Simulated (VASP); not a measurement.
PtSe2:

```xyz
3
Lattice="0.0000 3.1309 3.1309 3.1309 0.0000 3.1309 3.1309 3.1309 0.0000" Properties=species:S:1:pos:R:3 pbc="T T T"
Pt    0.0000    0.0000    0.0000
Se    1.5654    1.5654    1.5654
Se    4.6963    4.6963    4.6963
```

Base run:

| Quantity | Value |
| --- | --- |
| Program | VASP 6.6.1 |
| Functional | r2SCAN |
| Dispersion | D4 |
| Potentials or basis | VASP PAW PBE potentials, release 64 (Pt, Se) |
| Cutoff | 550 eV |
| k mesh | 6 × 6 × 6 |
| Occupations | fermi-dirac, width 0.02 eV |
| Spin | no spin polarisation |

Its results: band gap on the k mesh zero (bands 11 and 12 overlap by 0.41 eV); pressure -1.3 GPa.

The run is repeated on the same cell with these changes: dispersion from D4 to D3(BJ). What comes out?

Band gap on the k mesh zero (bands 11 and 12 overlap by 0.41 eV); pressure -1.8 GPa.

Caveats: the structure was generated, so it needn't be the stable form of PtSe2; the PAW data sets were made with another functional, which shifts forces and pressure a little; spin-orbit coupling is left out, which moves the levels of the heavy elements.

Wall-clock times with 3 atoms in the input: r2SCAN+D3(BJ) single point, 54 s on one MPI rank of Intel Xeon 8481C; r2SCAN+D4 single point, 79 s on one MPI rank of Intel Xeon (Emerald Rapids). Launch command: `mpirun -np 1 vasp_std > vasp.out`. This isn't a like-for-like benchmark. The hosts were shared, so the times are rough.
